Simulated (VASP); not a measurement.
Crystal: Al.

```
Al
1.0
    -1.59323    1.59323    1.59323
     1.59323   -1.59323    1.59323
     1.59323    1.59323   -1.59323
Al
1
Direct
  0.00000 0.00000 0.00000
```

This isn't the form of Al at room conditions, which is fcc.

```yaml
Program: VASP 6.6.1
Task: relaxation of cell and atoms
Functional: PBEsol
Potentials_or_basis: VASP PAW PBE potentials, release 64 (Al)
Cutoff: 500 eV
k_mesh: 17 × 17 × 17
Occupations: fermi-dirac, width 0.05 eV
Spin: no spin polarisation
```

At the start: pressure 1.8 GPa; volume 16.18 Å³/atom.

Where does the relaxation end?

Over 3 steps the energy falls by 2.1 meV/atom and the volume is 16.56 Å³/atom (+2.4 %); space group Im-3m (No. 229, to 0.1 Å) before and after.

Step by step:
```csv
step,energy change (eV),largest force (eV/Å),pressure (GPa),volume (Å³)
1,0.0000,0.0000,1.81,16.18
2,-0.0021,0.0000,-0.22,16.61
3,-0.0021,0.0000,0.00,16.56
```

Final structure:
```
CELL_PARAMETERS angstrom
-1.60567 1.60567 1.60567
1.60567 -1.60567 1.60567
1.60567 1.60567 -1.60567
ATOMIC_POSITIONS crystal
Al 0.00000 0.00000 0.00000
```

Caveat: the PAW data sets were made with another functional, which shifts forces and pressure a little.

Timing: the PBEsol cell relaxation behind this took 11 s of wall time on one MPI rank of Intel Xeon (Emerald Rapids). The command was `mpirun -np 1 vasp_std > vasp.out`. The host was shared with other jobs.
